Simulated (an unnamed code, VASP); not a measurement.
## One calculation of Ni, two programs

The input INCAR:

```
ALGO = Normal
EDIFF = 1E-7
ENCUT = 520
GGA = PE
ISIF = 2
ISMEAR = 0
ISPIN = 2
LASPH = True
LCHARG = True
LELF = True
LMAXMIX = 4
LORBIT = 11
LREAL = False
LVHAR = True
LWAVE = False
MAGMOM = 0.75
NBANDS = 15
NELM = 150
PREC = Accurate
SIGMA = 0.1
```

The input KPOINTS:

```
k-points
0
Gamma
  20 20 20
```

File POSCAR:

```
Ni
1.0
    0.0000000000      1.7233250166      1.7233250166
    1.7233250166      0.0000000000      1.7233250166
    1.7233250166      1.7233250166      0.0000000000
Ni
1
Direct
    0.0000000000      0.0000000000      0.0000000000
```

Input for the unnamed code:

```yaml
crystal:
  lattice:
    - [0.0, 1.7233250166, 1.7233250166]
    - [1.7233250166, 0.0, 1.7233250166]
    - [1.7233250166, 1.7233250166, 0.0]
  atoms:
    - { symbol: Ni, position: [0.0, 0.0, 0.0], spin: 0.75 }
basis:
  ecutwfc: 420
kpoints:
  mp_grid: { grid: [20, 20, 20] }
hamiltonian:
  xc: pbe
scf:
  occupations: { method: gaussian, width: 0.1 }
output:
  forces: true
  stress: true
  eigenvalues: true
  populations: true
magnetization:
  spin_polarized: true
```

Alike in both runs: task single point; functional PBE; k mesh 20 × 20 × 20; occupations gaussian, width 0.1 eV; collinear spin.

|  | VASP | unnamed code |
| --- | --- | --- |
| version | VASP 6.6.1 | unnamed code |
| potentials or method | VASP PAW PBE potentials, release 64 (Ni) | scalar-relativistic, plane waves, PAW |
| plane-wave cutoff (eV) | 520 | 420 |
| valence electrons in the cell | 10 | 18 |

VASP gave:

- gap on the k mesh at the Fermi level (eV): none
- pressure (GPa): 14.1
- net moment per atom (μB): 0.62
- size of the moment on the site where the two differ most (μB): 0.63

Estimate the unnamed code's values.

gap on the k mesh at the Fermi level (eV): none; pressure (GPa): 14.4; net moment per atom (μB): 0.63; size of the moment on the site where the two differ most (μB): 0.67.

Site moments also hang on the region over which each program counts them. A gap of «none» marks a metal or a gap that the smearing closes. VASP's potentials hold 10 valence electrons a cell and the unnamed code's 18, so a difference there can come from the potentials and not from the codes.

Run times:

- unnamed code: 8.7 s of wall time on 1 thread of an Intel Xeon Platinum 8375C (Ice Lake), started by `dft run input.yaml --threads 1 --pin off --max-ram 2560MiB --backend cpu --events-out ev --progress --plain --runs-dir out`.

Each run was timed once on a host shared with other jobs, which can slow it. A run may also have computed things that aren't shown. The unnamed code was a development build. These times show the scale of the cost.
